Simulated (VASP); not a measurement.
# W3C4 in VASP: relaxation of the atoms with PBE

Aim: the relaxation of the atoms of W3C4 with PBE.

Everything below comes from runs of VASP 6.6.1. Logs are shortened: lines on timing, memory, paths and dates and some standing lists are left out, and cuts for length are marked.

## (1) The cell of the first run

The cell holds a slab with vacuum, 7 atoms: a = 2.920 Å, b = 2.920 Å, c = 28.583 Å, α = 90.00°, β = 90.00°, γ = 120.00°.

## (2) Relaxation of the atoms, PBE

INCAR

```
SYSTEM = W3C4
PREC = Accurate ; ENCUT = 520
EDIFF = 1E-6 ; ISMEAR = 1
SIGMA = 0.1 ; LREAL = .FALSE.
LASPH = .TRUE. ; NELM = 100
ALGO = Normal ; ISIF = 2
LWAVE = .FALSE. ; LCHARG = .FALSE.
LDIPOL = .TRUE. ; IDIPOL = 3
DIPOL = 0.5 0.5 0.351 ; GGA = PE
IBRION = 2 ; NSW = 80
EDIFFG = -0.02
```

KPOINTS

```
regular mesh
0
G
  15 15 1
  0 0 0
```

POSCAR

```
W3C4
1.0
    1.4602435473      2.5292160153      0.0000000000
   -2.9204870946      0.0000000000      0.0000000000
    0.0000000000      0.0000000000     28.5828597884
C W
4 3
Selective dynamics
Direct
    0.6666666667      0.3333333333      0.2099160142  F F F
    0.6666666667      0.3333333333      0.3013825742  T T T
    0.6666666667      0.3333333333      0.3996603842  T T T
    0.6666666667      0.3333333333      0.4972140473  T T T
    0.0000000000      0.0000000000      0.2482017344  T T T
    0.0000000000      0.0000000000      0.3498770085  T T T
    0.0000000000      0.0000000000      0.4492800595  T T T
```

Potentials or basis: VASP PAW PBE potentials, release 64 (C, W_sv).

The run is started by

```bash
> cat potpaw_PBE.64/C/POTCAR potpaw_PBE.64/W_sv/POTCAR > POTCAR
> mpirun -np 1 vasp_std > vasp.out
```

OUTCAR:

```text
SYSTEM = W3C4
   PREC = Accurate
   ENCUT = 520
   EDIFF = 1E-6
   ISMEAR = 1
   LREAL = .FALSE.
   LASPH = .TRUE.
   NELM = 100
   ISIF = 2
   GGA = PE
   IBRION = 2
   NSW = 80
   EDIFFG = -0.02

 ion  position               nearest neighbor table
   1  0.667  0.333  0.210-   5 2.01   5 2.01   5 2.01
   2  0.667  0.333  0.301-   6 2.18   6 2.18   6 2.18   5 2.27   5 2.27   5 2.27
   3  0.667  0.333  0.400-   7 2.20   7 2.20   7 2.20   6 2.21   6 2.21   6 2.21
   4  0.667  0.333  0.497-   7 2.17   7 2.17   7 2.17
   5  0.000  0.000  0.248-   1 2.01   1 2.01   1 2.01   2 2.27   2 2.27   2 2.27   6 2.91
   6  0.000  0.000  0.350-   2 2.18   2 2.18   2 2.18   3 2.21   3 2.21   3 2.21   7 2.84   5 2.91

   7  0.000  0.000  0.449-   4 2.17   4 2.17   4 2.17   3 2.20   3 2.20   3 2.20   6 2.84

  LATTYP: Found a hexagonal cell.
 ALAT       =     2.9204870946
 C/A-ratio  =     9.7870180086

  Lattice vectors:

 A1 = (   1.4602435473,   2.5292160153,   0.0000000000)
 A2 = (  -2.9204870946,   0.0000000000,   0.0000000000)
 A3 = (   0.0000000000,   0.0000000000,  28.5828597884)

Analysis of symmetry for initial positions (statically):
=====================================================================
 Subroutine PRICEL returns:
 Original cell was already a primitive cell.

 Routine SETGRP: Setting up the symmetry group for a
 hexagonal supercell.

 Subroutine GETGRP returns: Found  6 space group operations
 (whereof  6 operations were pure point group operations)
 out of a pool of 24 trial point group operations.

The static configuration has the point symmetry C_3v.

Analysis of symmetry for dynamics (positions and initial velocities):
=====================================================================
 Subroutine PRICEL returns:
 Original cell was already a primitive cell.

 Routine SETGRP: Setting up the symmetry group for a
 hexagonal supercell.

 Subroutine GETGRP returns: Found  6 space group operations
 (whereof  6 operations were pure point group operations)
 out of a pool of 24 trial point group operations.

The dynamic configuration has the point symmetry C_3v.

Analysis of constrained symmetry for selective dynamics:
=====================================================================
 Subroutine PRICEL returns:
 Original cell was already a primitive cell.

 Routine SETGRP: Setting up the symmetry group for a
 hexagonal supercell.

 Subroutine GETGRP returns: Found  6 space group operations
 (whereof  6 operations were pure point group operations)
 out of a pool of 24 trial point group operations.

The constrained configuration has the point symmetry C_3v.

 Subroutine INISYM returns: Found  6 space group operations
 (whereof  6 operations are pure point group operations),
 and found     1 'primitive' translations

----------------------------------------------------------------------------------------

                                     Primitive cell

  volume of cell :     211.1285

  direct lattice vectors                    reciprocal lattice vectors
     1.460243547  2.529216015  0.000000000     0.000000000  0.395379435  0.000000000
    -2.920487095  0.000000000  0.000000000    -0.342408635  0.197689718  0.000000000
     0.000000000  0.000000000 28.582859788     0.000000000  0.000000000  0.034986002

  length of vectors
     2.920487095  2.920487095 28.582859788     0.395379435  0.395379435  0.034986002

  position of ions in fractional coordinates (direct lattice)
     0.666666667  0.333333333  0.209916014
     0.666666667  0.333333333  0.301382574
     0.666666667  0.333333333  0.399660384
     0.666666667  0.333333333  0.497214047
     0.000000000  0.000000000  0.248201734
     0.000000000  0.000000000  0.349877009
     0.000000000  0.000000000  0.449280059

  ion indices of the primitive-cell ions
   primitive index   ion index
                 1           1
                 2           2
[... 56 lines left out ...]
  0.333333  0.200000  0.000000     12.000000
  0.400000  0.200000  0.000000      6.000000
 [... further k-points ...]
   k-points           NKPTS =     27   k-points in BZ     NKDIM =     27   number of bands    NBANDS=     34
   number of dos      NEDOS =    301   number of ions     NIONS =      7
   total plane-waves  NPLWV = 124416
   dimension x,y,z NGX =    24 NGY =   24 NGZ =  216
   dimension x,y,z NGXF=    48 NGYF=   48 NGZF=  432
   ions per type =               4   3
   NGX,Y,Z   is equivalent  to a cutoff of  13.66, 13.66, 12.56 a.u.
   NGXF,Y,Z  is equivalent  to a cutoff of  27.32, 27.32, 25.13 a.u.
 SYSTEM =  W3C4
   PREC   = accura    normal or accurate (medium, high low for compatibility)
   ISTART =      0    job   : 0-new  1-cont  2-samecut
   ICHARG =      2    charge: 1-file 2-atom 10-const
   ISPIN  =      1    spin polarized calculation?
   LNONCOLLINEAR =      F non collinear calculations
   LSORBIT =      F    spin-orbit coupling
   LASPH  =      T    aspherical Exc in radial PAW
   ENCUT  =  520.0 eV  38.22 Ry    6.18 a.u.   5.43  5.43 53.15*2*pi/ulx,y,z
   NELM   =    100;   NELMIN=  2; NELMDL= -5     # of ELM steps
   EDIFF  = 0.1E-05   stopping-criterion for ELM
   LREAL  =      F    real-space projection
   EDIFFG = -.2E-01   stopping-criterion for IOM
   NSW    =     80    number of steps for IOM
   IBRION =      2    ionic relax: 0-MD 1-quasi-New 2-CG
   NFREE  =      1    steps in history (QN), initial steepest desc. (CG)
   ISIF   =      2    stress and relaxation
   ISYM   =      2    0-nonsym 1-usesym 2-fastsym
   POTIM  = 0.5000    time-step for ionic-motion
   TEBEG  =    0.0;   TEEND  =   0.0 temperature during run
   PSTRESS=    0.0 pullay stress
   NELECT =      58.0000    total number of electrons
   NUPDOWN=      -1.0000    fix difference up-down
   EMIN   =  10.00;   EMAX   =-10.00  energy-range for DOS
   EFERMI =   0.00;   METHOD = LEGACY
   ISMEAR =     1;   SIGMA  =   0.10  broadening in eV -4-tet -1-fermi 0-gaus
   EFERMI_NEDOS =   21; number of points for ismear=-14 and -15
   IALGO  =     38    algorithm
   IMIX   =      4    mixing-type and parameters
     AMIX     =   0.40;   BMIX     =  1.00
     AMIX_MAG =   1.60;   BMIX_MAG =  1.00
  volume/ion in A,a.u.               =      30.16       203.54
  Fermi-wavevector in a.u.,A,eV,Ry     =   1.064229  2.011102 15.409740  1.132584
  Thomas-Fermi vector in A             =   2.199741
   LORBIT       =      0    0 simple, 1 ext, 2 COOP (PROOUT), +10 PAW based schemes
   GGA     = PE    functional components
   LHFCALC =     F    Hartree Fock is set to
   AEXX    =    0.0000 exact exchange contribution
   IVDW    =     0    specifies the selected vdW correction
   LEPSILON=     F    determine dielectric tensor
   LRPA    =     F    only Hartree local field effects (RPA)
 conjugate gradient relaxation of ions
 non-spin polarized calculation
 Methfessel and Paxton  Order N= 1 SIGMA  =   0.10
  energy-cutoff  :      520.00
  volume of cell :      211.13
 maximum number of plane-waves:      5787
 NGX is ok and might be reduce to    24
   NGX = 11   NGY = 11   NGZ =107

--------------------------------------- Ionic step        1  -------------------------------------------

 number of electron      58.0000000 magnetization

 Free energy of the ion-electron system (eV)
  ---------------------------------------------------
  ext. energy  EPLUGINS =         0.00000000
  ---------------------------------------------------
  free energy    TOTEN  =       -70.53592313 eV

  energy without entropy =      -70.53657158  energy(sigma->0) =      -70.53613928

------------------------ aborting loop because EDIFF is reached ----------------------------------------

  FORCE on cell =-STRESS in cart. coord.  units (eV):
  Direction    XX          YY          ZZ          XY          YZ          ZX
  --------------------------------------------------------------------------------------
  -------------------------------------------------------------------------------------
  Total        4.6139935      4.6139935     -3.0262747      0.0000000      0.0000000      0.0000000
  in kB       35.0139143     35.0139143    -22.9652957      0.0000000      0.0000000      0.0000000
  external PRESSURE =      15.6875110 kB  Pullay stress =       0.0000000 kB
[... 104 lines left out ...]
  FREE ENERGIE OF THE ION-ELECTRON SYSTEM (eV)
  ---------------------------------------------------
  free  energy   TOTEN  =       -71.1858566065 eV

  energy  without entropy=      -71.1839436682  energy(sigma->0) =      -71.18521896

 vacuum level on the upper side and lower side of the slab       (xc-potential included)        -0.018         0.003

[... ionic steps 4 to 14 ...]

--------------------------------------- Ionic step       15  -------------------------------------------

 number of electron      58.0000010 magnetization

------------------------ aborting loop because EDIFF is reached ----------------------------------------
[... 71 lines left out ...]
  FREE ENERGIE OF THE ION-ELECTRON SYSTEM (eV)
  ---------------------------------------------------
  free  energy   TOTEN  =       -71.2324434754 eV

  energy  without entropy=      -71.2326036778  energy(sigma->0) =      -71.23249688

 dipolmoment           0.000000      0.000000      0.002406 electrons x Angstroem

--------------------------------------- Ionic step       17  -------------------------------------------

 number of electron      58.0000002 magnetization

 dipolmoment           0.000000      0.000000     -0.000198 electrons x Angstroem

 Free energy of the ion-electron system (eV)
  ---------------------------------------------------
  ext. energy  EPLUGINS =         0.00000000
  ---------------------------------------------------
  free energy    TOTEN  =       -71.23290765 eV

  energy without entropy =      -71.23308965  energy(sigma->0) =      -71.23296832

 E-fermi :  -0.7722     XC(G=0):  -5.0696

 val. band max:       -0.8491796336   @ k =   0.4667   0.0667   0.0000
 cond. band min:      -0.7712493581   @ k =   0.2667   0.2667   0.0000
 fundamental gap:      0.0779302756
 Fermi energy:        -0.7721911705

 k-point     1 :       0.0000    0.0000    0.0000
  band No.  band energies     occupation
      1     -74.6055      2.00000
      2     -74.5925      2.00000
      3     -74.5838      2.00000
      4     -39.1307      2.00000
      5     -38.8952      2.00000
      6     -38.7090      2.00000
[... 877 lines left out ...]
     33       2.4676      0.00000
     34       3.2522      0.00000

 [... further k-points ...]

------------------------ aborting loop because EDIFF is reached ----------------------------------------

 vacuum level on the upper side and lower side of the slab       (xc-potential included)        -0.049        -0.058

  FORCE on cell =-STRESS in cart. coord.  units (eV):
  Direction    XX          YY          ZZ          XY          YZ          ZX
  --------------------------------------------------------------------------------------
  -------------------------------------------------------------------------------------
  Total        8.1527821      8.1527821     -0.0722468      0.0000000      0.0000000      0.0000000
  in kB       61.8684911     61.8684911     -0.5482544      0.0000000      0.0000000      0.0000000
  external PRESSURE =      41.0629093 kB  Pullay stress =       0.0000000 kB
[... 22 lines left out ...]
  FREE ENERGIE OF THE ION-ELECTRON SYSTEM (eV)
  ---------------------------------------------------
  free  energy   TOTEN  =       -71.2329076515 eV

  energy  without entropy=      -71.2330896474  energy(sigma->0) =      -71.23296832

 reached required accuracy - stopping structural energy minimisation

 vacuum level on the upper side and lower side of the slab         5.435         5.422
```

Wall time 26 min (1 thread of Intel Xeon 6975P-C (Granite Rapids), shared host); peak memory 0.46 GiB.

What came out:

| Property | Result |
| --- | --- |
| Free energy | -71.2329 eV |
| Energy gained by relaxing | 99.6 meV/atom |
| Ionic steps | 17 |
| Band gap on the k mesh | zero (bands 29 and 30 overlap by 0.72 eV) |

Step by step:
```csv
step,energy change (eV),largest force on free atoms (eV/Å),pressure (GPa)
1,0.0000,5.2289,1.57
2,-0.1339,5.9016,5.45
3,-0.6499,0.8991,2.87
4,-0.6786,0.4157,3.28
5,-0.6788,0.4176,3.24
6,-0.6904,0.2185,3.35
7,-0.6904,0.2243,3.36
8,-0.6927,0.1953,3.61
9,-0.6929,0.1401,3.55
10,-0.6938,0.0639,3.62
11,-0.6939,0.0756,3.63
12,-0.6944,0.0593,3.66
13,-0.6947,0.1483,3.71
14,-0.6950,0.1419,3.74
15,-0.6958,0.1245,3.85
16,-0.6965,0.1269,4.06
17,-0.6970,0.0158,4.11
```

Final structure:
```
C W
1.0
     1.46024    2.52922    0.00000
    -2.92049    0.00000    0.00000
     0.00000    0.00000   28.58286
C W
4 3
Direct
  0.66667 0.33333 0.20992
  0.66667 0.33333 0.30134
  0.66667 0.33333 0.39878
  0.66667 0.33333 0.49008
  0.00000 0.00000 0.24828
  0.00000 0.00000 0.35006
  0.00000 0.00000 0.45177
```

Caveat: spin-orbit coupling is left out, which moves the levels of the heavy elements.

The gap in the log of VASP goes by the Fermi energy; the results here count the filled bands.